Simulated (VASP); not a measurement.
# SnSe2 in VASP: single point with PBE+D3(BJ)

Aim: the single point of SnSe2 with PBE+D3(BJ).

Program: VASP 6.6.1. These are calculated values, not measurements. Logs are shortened: lines on timing, memory, paths and dates and some standing lists are left out, and cuts for length are marked.

## (1) The cell of the first run

The cell holds a slab with vacuum, 3 atoms: a = 3.789 Å, b = 3.789 Å, c = 24.540 Å, α = 90.00°, β = 90.00°, γ = 120.00°.

## (2) Single point, PBE+D3(BJ)

File INCAR:

```
SYSTEM = SnSe2
  PREC = Accurate
  ENCUT = 400
  EDIFF = 1E-6
  ISMEAR = 0
  SIGMA = 0.04
  LREAL = .False.
  LASPH = .True.
  NELM = 120
  ALGO = Normal
  ISIF = 2
  LWAVE = .False.
  LCHARG = .False.
  LDIPOL = .True.
  IDIPOL = 3
  DIPOL = 0.5 0.5 0.363
  GGA = PE
  IVDW = 12
  NBANDS = 20
  GGA_COMPAT = .False.
  NELMDL = -8
```

File KPOINTS:

```
regular mesh
0
Gamma
  12 12 1
  0 0 0
```

File POSCAR:

```
SnSe2
1.0
    3.7891930090      0.0000000000      0.0000000000
   -1.8945965045      3.2815374056      0.0000000000
    0.0000000000      0.0000000000     24.5400000000
Se Sn
2 1
Direct
    0.3333333333      0.6666666667      0.2974690534
    0.6666666667      0.3333333333      0.4289585160
    0.0000000000      0.0000000000      0.3631764197
```

Potentials or basis: VASP PAW PBE potentials, release 64 (Se, Sn_d).

Started as:

```bash
> cat potpaw_PBE.64/Se/POTCAR potpaw_PBE.64/Sn_d/POTCAR > POTCAR
> mpirun -np 1 vasp_std > vasp.out
```

OUTCAR:

```text
SYSTEM = SnSe2
   PREC = Accurate
   ENCUT = 400
   EDIFF = 1E-6
   ISMEAR = 0
   LREAL = .False.
   LASPH = .True.
   NELM = 120
   ISIF = 2
   GGA = PE
   IVDW = 12
   NELMDL = -8
 IVDW          = 12

 ion  position               nearest neighbor table
   1  0.333  0.667  0.297-   3 2.72   3 2.72   3 2.72
   2  0.667  0.333  0.429-   3 2.72   3 2.72   3 2.72
   3  0.000  0.000  0.363-   1 2.72   1 2.72   1 2.72   2 2.72   2 2.72   2 2.72

  LATTYP: Found a hexagonal cell.
 ALAT       =     3.7891930090
 C/A-ratio  =     6.4763130149

  Lattice vectors:

 A1 = (   3.7891930090,   0.0000000000,   0.0000000000)
 A2 = (  -1.8945965045,   3.2815374056,   0.0000000000)
 A3 = (   0.0000000000,   0.0000000000,  24.5400000000)

Analysis of symmetry for initial positions (statically):
=====================================================================
 Subroutine PRICEL returns:
 Original cell was already a primitive cell.

 Routine SETGRP: Setting up the symmetry group for a
 hexagonal supercell.

 Subroutine GETGRP returns: Found  6 space group operations
 (whereof  6 operations were pure point group operations)
 out of a pool of 24 trial point group operations.

The static configuration has the point symmetry C_3v.

Analysis of symmetry for dynamics (positions and initial velocities):
=====================================================================
 Subroutine PRICEL returns:
 Original cell was already a primitive cell.

 Routine SETGRP: Setting up the symmetry group for a
 hexagonal supercell.

 Subroutine GETGRP returns: Found  6 space group operations
 (whereof  6 operations were pure point group operations)
 out of a pool of 24 trial point group operations.

The dynamic configuration has the point symmetry C_3v.

 Subroutine INISYM returns: Found  6 space group operations
 (whereof  6 operations are pure point group operations),
 and found     1 'primitive' translations

----------------------------------------------------------------------------------------

                                     Primitive cell

  volume of cell :     305.1397

  direct lattice vectors                    reciprocal lattice vectors
     3.789193009  0.000000000  0.000000000     0.263908436  0.152367606  0.000000000
    -1.894596504  3.281537406  0.000000000     0.000000000  0.304735213  0.000000000
     0.000000000  0.000000000 24.540000000     0.000000000  0.000000000  0.040749796

  length of vectors
     3.789193009  3.789193009 24.540000000     0.304735213  0.304735213  0.040749796

  position of ions in fractional coordinates (direct lattice)
     0.333333333  0.666666667  0.297469053
     0.666666667  0.333333333  0.428958516
     0.000000000  0.000000000  0.363176420

  ion indices of the primitive-cell ions
   primitive index   ion index
                 1           1
                 2           2
                 3           3

----------------------------------------------------------------------------------------

 KPOINTS: regular mesh

Automatic generation of k-mesh.
 Grid dimensions read from file:
 generate k-points for:   12   12    1

 Generating k-lattice:

  Cartesian coordinates                     Fractional coordinates (reciprocal lattice)
     0.021992370  0.012697301  0.000000000     0.083333333  0.000000000  0.000000000
     0.000000000  0.025394601  0.000000000     0.000000000  0.083333333  0.000000000
     0.000000000  0.000000000  0.040749796     0.000000000  0.000000000  1.000000000

  Length of vectors
     0.025394601  0.025394601  0.040749796

  Shift w.r.t. Gamma in fractional coordinates (k-lattice)
     0.000000000  0.000000000  0.000000000

 Subroutine IBZKPT returns following result:
 ===========================================

 Found     19 irreducible k-points:

 Following reciprocal coordinates:
            Coordinates               Weight
  0.000000  0.000000  0.000000      1.000000
  0.083333  0.000000  0.000000      6.000000
  0.166667  0.000000  0.000000      6.000000
  0.250000  0.000000  0.000000      6.000000
  0.333333  0.000000  0.000000      6.000000
  0.416667  0.000000  0.000000      6.000000
[... 11 lines left out ...]
  0.333333  0.250000  0.000000     12.000000
  0.333333  0.333333  0.000000      2.000000
   k-points           NKPTS =     19   k-points in BZ     NKDIM =     19   number of bands    NBANDS=     20
   number of dos      NEDOS =    301   number of ions     NIONS =      3
   total plane-waves  NPLWV = 125440
   dimension x,y,z NGX =    28 NGY =   28 NGZ =  160
   dimension x,y,z NGXF=    56 NGYF=   56 NGZF=  320
   ions per type =               2   1
   NGX,Y,Z   is equivalent  to a cutoff of  12.28, 12.28, 10.84 a.u.
   NGXF,Y,Z  is equivalent  to a cutoff of  24.57, 24.57, 21.68 a.u.
 SYSTEM =  SnSe2
   PREC   = accura    normal or accurate (medium, high low for compatibility)
   ISTART =      0    job   : 0-new  1-cont  2-samecut
   ICHARG =      2    charge: 1-file 2-atom 10-const
   ISPIN  =      1    spin polarized calculation?
   LNONCOLLINEAR =      F non collinear calculations
   LSORBIT =      F    spin-orbit coupling
   LASPH  =      T    aspherical Exc in radial PAW
   ENCUT  =  400.0 eV  29.40 Ry    5.42 a.u.   6.18  6.18 40.02*2*pi/ulx,y,z
   NELM   =    120;   NELMIN=  2; NELMDL= -8     # of ELM steps
   EDIFF  = 0.1E-05   stopping-criterion for ELM
   LREAL  =      F    real-space projection
   EDIFFG = 0.1E-04   stopping-criterion for IOM
   NSW    =      0    number of steps for IOM
   IBRION =     -1    ionic relax: 0-MD 1-quasi-New 2-CG
   NFREE  =      0    steps in history (QN), initial steepest desc. (CG)
   ISIF   =      2    stress and relaxation
   ISYM   =      2    0-nonsym 1-usesym 2-fastsym
   POTIM  = 0.5000    time-step for ionic-motion
   TEBEG  =    0.0;   TEEND  =   0.0 temperature during run
   PSTRESS=    0.0 pullay stress
   NELECT =      26.0000    total number of electrons
   NUPDOWN=      -1.0000    fix difference up-down
   EMIN   =  10.00;   EMAX   =-10.00  energy-range for DOS
   EFERMI =   0.00;   METHOD = LEGACY
   ISMEAR =     0;   SIGMA  =   0.04  broadening in eV -4-tet -1-fermi 0-gaus
   EFERMI_NEDOS =   21; number of points for ismear=-14 and -15
   IALGO  =     38    algorithm
   IMIX   =      4    mixing-type and parameters
     AMIX     =   0.40;   BMIX     =  1.00
     AMIX_MAG =   1.60;   BMIX_MAG =  1.00
  volume/ion in A,a.u.               =     101.71       686.39
  Fermi-wavevector in a.u.,A,eV,Ry     =   0.720388  1.361336  7.060862  0.518959
  Thomas-Fermi vector in A             =   1.809827
   LORBIT       =      0    0 simple, 1 ext, 2 COOP (PROOUT), +10 PAW based schemes
   GGA     = PE    functional components
   LHFCALC =     F    Hartree Fock is set to
   AEXX    =    0.0000 exact exchange contribution
   IVDW    =    12    specifies the selected vdW correction
   LEPSILON=     F    determine dielectric tensor
   LRPA    =     F    only Hartree local field effects (RPA)
 non-spin polarized calculation
 Gauss-broadening in eV      SIGMA  =   0.04
  energy-cutoff  :      400.00
  volume of cell :      305.14
 maximum number of plane-waves:      5568
 NGX is ok and might be reduce to    28
   NGX = 13   NGY = 13   NGZ = 81

 dipolmoment           0.000000      0.000000     -0.000000 electrons x Angstroem

 number of electron      26.0000000 magnetization

 dipolmoment           0.000000      0.000000      0.000268 electrons x Angstroem

 Free energy of the ion-electron system (eV)
  ---------------------------------------------------
  ext. energy  EPLUGINS =         0.00000000
  ---------------------------------------------------
  free energy    TOTEN  =       -11.83593901 eV

  energy without entropy =      -11.83593901  energy(sigma->0) =      -11.83593901

 E-fermi :  -3.0822     XC(G=0):  -2.8392

 val. band max:       -3.3377965112   @ k =   0.0833   0.0000   0.0000
 cond. band min:      -2.6134703725   @ k =   0.5000   0.0000   0.0000
 fundamental gap:      0.7243261387
 Fermi energy:        -3.0821821345

 k-point     1 :       0.0000    0.0000    0.0000
  band No.  band energies     occupation
      1     -24.5604      2.00000
      2     -24.5604      2.00000
      3     -24.5156      2.00000
      4     -24.5059      2.00000
      5     -24.5059      2.00000
      6     -16.9832      2.00000
[... 12 lines left out ...]
     19       2.1784      0.00000
     20       2.7364      0.00000

 k-point     2 :       0.0833    0.0000    0.0000
  band No.  band energies     occupation
      1     -24.5629      2.00000
      2     -24.5573      2.00000
      3     -24.5137      2.00000
      4     -24.5082      2.00000
      5     -24.5060      2.00000
      6     -16.9146      2.00000
[... 12 lines left out ...]
     19       2.3387      0.00000
     20       2.8616      0.00000

 k-point     3 :       0.1667    0.0000    0.0000
  band No.  band energies     occupation
      1     -24.5706      2.00000
      2     -24.5495      2.00000
      3     -24.5146      2.00000
      4     -24.5071      2.00000
      5     -24.5057      2.00000
      6     -16.7140      2.00000
[... 12 lines left out ...]
     19       2.7387      0.00000
     20       3.1926      0.00000

 k-point     4 :       0.2500    0.0000    0.0000
  band No.  band energies     occupation
      1     -24.5826      2.00000
      2     -24.5404      2.00000
      3     -24.5215      2.00000
      4     -24.5035      2.00000
      5     -24.4984      2.00000
      6     -16.3986      2.00000
[... 12 lines left out ...]
     19       3.2677      0.00000
     20       3.4192      0.00000

 k-point     5 :       0.3333    0.0000    0.0000
  band No.  band energies     occupation
      1     -24.5957      2.00000
      2     -24.5344      2.00000
      3     -24.5277      2.00000
      4     -24.4983      2.00000
      5     -24.4894      2.00000
      6     -16.0075      2.00000
[... 12 lines left out ...]
     19       3.4847      0.00000
     20       3.9108      0.00000

 k-point     6 :       0.4167    0.0000    0.0000
  band No.  band energies     occupation
      1     -24.6057      2.00000
      2     -24.5321      2.00000
      3     -24.5318      2.00000
      4     -24.4923      2.00000
      5     -24.4827      2.00000
      6     -15.6214      2.00000
[... 12 lines left out ...]
     19       4.2065      0.00000
     20       4.6740      0.00000

 k-point     7 :       0.5000    0.0000    0.0000
  band No.  band energies     occupation
      1     -24.6094      2.00000
      2     -24.5332      2.00000
      3     -24.5316      2.00000
      4     -24.4898      2.00000
      5     -24.4803      2.00000
      6     -15.4219      2.00000
[... 12 lines left out ...]
     19       5.1118      0.00000
     20       5.1958      0.00000
[... 162 lines left out ...]
 k-point    15 :       0.3333    0.1667    0.0000
  band No.  band energies     occupation
      1     -24.5945      2.00000
      2     -24.5439      2.00000
      3     -24.5252      2.00000
      4     -24.4994      2.00000
      5     -24.4817      2.00000
      6     -15.4873      2.00000
[... 12 lines left out ...]
     19       4.5031      0.00000
     20       4.9329      0.00000

 k-point    16 :       0.4167    0.1667    0.0000
  band No.  band energies     occupation
      1     -24.5966      2.00000
      2     -24.5442      2.00000
      3     -24.5260      2.00000
      4     -24.4964      2.00000
      5     -24.4814      2.00000
      6     -15.2975      2.00000
[... 12 lines left out ...]
     19       5.3345      0.00000
     20       5.3988      0.00000

 k-point    17 :       0.2500    0.2500    0.0000
  band No.  band energies     occupation
      1     -24.5873      2.00000
      2     -24.5503      2.00000
      3     -24.5205      2.00000
      4     -24.5049      2.00000
      5     -24.4819      2.00000
      6     -15.5057      2.00000
[... 12 lines left out ...]
     19       4.1773      0.00000
     20       4.5716      0.00000

 k-point    18 :       0.3333    0.2500    0.0000
  band No.  band energies     occupation
      1     -24.5845      2.00000
      2     -24.5563      2.00000
      3     -24.5184      2.00000
      4     -24.5034      2.00000
      5     -24.4822      2.00000
      6     -15.2248      2.00000
[... 12 lines left out ...]
     19       5.1158      0.00000
     20       5.2286      0.00000

 k-point    19 :       0.3333    0.3333    0.0000
  band No.  band energies     occupation
      1     -24.5708      2.00000
      2     -24.5706      2.00000
      3     -24.5102      2.00000
      4     -24.5102      2.00000
      5     -24.4829      2.00000
      6     -15.0444      2.00000
[... 12 lines left out ...]
     19       5.4185      0.00000
     20       5.4233      0.00000

------------------------ aborting loop because EDIFF is reached ----------------------------------------

 vacuum level on the upper side and lower side of the slab       (xc-potential included)        -0.008        -0.011

 Edisp (eV)   -0.77047

 E8    (eV) :    -0.3595

  FORCE on cell =-STRESS in cart. coord.  units (eV):
  Direction    XX          YY          ZZ          XY          YZ          ZX
  --------------------------------------------------------------------------------------
  -------------------------------------------------------------------------------------
  Total       0.57476     0.57476    -0.03419    -0.00000     0.00000     0.00000
  in kB       3.01787     3.01787    -0.17952    -0.00000     0.00000     0.00000
  external pressure =        1.95 kB  Pullay stress =        0.00 kB

 VOLUME and BASIS-vectors are now :
 -----------------------------------------------------------------------------
  energy-cutoff  :      400.00
  volume of cell :      305.14
      direct lattice vectors                 reciprocal lattice vectors
     3.789193009  0.000000000  0.000000000     0.263908436  0.152367606  0.000000000
    -1.894596504  3.281537406  0.000000000     0.000000000  0.304735213  0.000000000
     0.000000000  0.000000000 24.540000000     0.000000000  0.000000000  0.040749796

 POSITION                                       TOTAL-FORCE (eV/Angst)
 -----------------------------------------------------------------------------------
     -0.00000      2.18769      7.29989         0.000000     -0.000000     -0.006028
      1.89460      1.09385     10.52664         0.000000      0.000000     -0.007907
      0.00000      0.00000      8.91235        -0.000000     -0.000000      0.013935
 -----------------------------------------------------------------------------------
    total drift:                               -0.000000     -0.000000     -0.002027

  FREE ENERGIE OF THE ION-ELECTRON SYSTEM (eV)
  ---------------------------------------------------
  free  energy   TOTEN  =       -12.6064127220 eV

  energy  without entropy=      -12.6064127220  energy(sigma->0) =      -12.60641272

 vacuum level on the upper side and lower side of the slab         2.507         2.507
```

Run time: 3.1 min. Hardware: 1 thread of Intel Xeon 8481C, shared host; peak memory 0.36 GiB.

Results:

```
Free energy                : -12.6064 eV
Largest force              : 0.014 eV/Å
Band gap on the k mesh     : 0.72 eV (least direct gap 1.11 eV)
Dispersion energy per atom : -0.257 eV
```

Forces on the atoms (eV/Å):
```
Se   0.000  0.000 -0.006
Se   0.000  0.000 -0.008
Sn   0.000  0.000  0.014
```

Caveat: semilocal functionals underestimate gaps, and a narrow one can read as zero; spin-orbit coupling is left out, which moves the levels of the heavy elements.
